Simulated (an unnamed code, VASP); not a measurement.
SnTe in VASP and in the unnamed code

INCAR

```
PREC = Accurate
ENCUT = 520
EDIFF = 1E-6
ISMEAR = 0
SIGMA = 0.03
LREAL = False
LASPH = True
NELM = 60
ALGO = Normal
ISIF = 2
LWAVE = False
LCHARG = True
GGA = PE
LELF = True
LVHAR = True
NBANDS = 17
```

The input KPOINTS:

```
regular mesh
0
Gamma
  10 10 10
```

The input POSCAR:

```
SnTe
1.0
    0.0000000000      3.1795589142      3.1795589142
    3.1795589142      0.0000000000      3.1795589142
    3.1795589142      3.1795589142      0.0000000000
Sn Te
1 1
Direct
    0.0086084016     -0.0086084016     -0.0086084016
    0.4919913530      0.5080086470      0.5080086470
```

Input for the unnamed code:

```yaml
crystal:
  lattice:
    - [0.0, 3.1795589142, 3.1795589142]
    - [3.1795589142, 0.0, 3.1795589142]
    - [3.1795589142, 3.1795589142, 0.0]
  atoms:
    - { symbol: Sn, position: [0.0086084016, -0.0086084016, -0.0086084016] }
    - { symbol: Te, position: [0.491991353, 0.508008647, 0.508008647] }
basis:
  ecutwfc: 420
kpoints:
  mp_grid: { grid: [10, 10, 10] }
hamiltonian:
  xc: pbe
scf:
  occupations: { method: gaussian, width: 0.03 }
output:
  forces: true
  stress: true
  eigenvalues: true
```

Change from the starting cell: mode 1 frozen in at -0.055 Å, equal normal strain along x, y and z -0.0083.

Alike in both runs: task single point; functional PBE; k mesh 10 × 10 × 10; occupations gaussian, width 0.03 eV; no spin polarisation.

|  | VASP | unnamed code |
| --- | --- | --- |
| version | VASP 6.6.1 | unnamed code |
| potentials or method | VASP PAW PBE potentials, release 64 (Sn_d, Te) | scalar-relativistic, plane waves, PAW |
| plane-wave cutoff (eV) | 520 | 420 |
| valence electrons in the cell | 20 | 30 |

The unnamed code gave:

| Quantity | Value |
| --- | --- |
| gap on the k mesh at the Fermi level (eV) | 0.26 |
| least direct gap on the mesh (eV) | 0.26 |
| pressure (GPa) | 1.1 |
| traceless stress, the component that is largest in VASP (GPa) | 0.20 |
| rms of the force components (eV/Å) | 0.011 |

Q: Estimate VASP's values.

A: gap on the k mesh at the Fermi level (eV): 0.27; least direct gap on the mesh (eV): 0.27; pressure (GPa): 1.1; traceless stress, the component that is largest in VASP (GPa): 0.20; rms of the force components (eV/Å): 0.013.

Atom by atom the forces differ by 0.002 eV/Å (rms over components). VASP's potentials hold 20 valence electrons a cell and the unnamed code's 30, so a difference there can come from the potentials and not from the codes.

Neither program's run includes spin-orbit coupling.

Cost of the runs:

- unnamed code: 14 s of wall time on 1 thread of an Arm Neoverse V1, started by `dft run input.yaml --threads 1 --pin off --max-ram 2048MiB --backend cpu --events-out ev --progress --plain --runs-dir out`.

Each time is that of a single run on a host shared with other jobs, which can slow it. A time includes anything else that the run computed. The unnamed code was a development build.
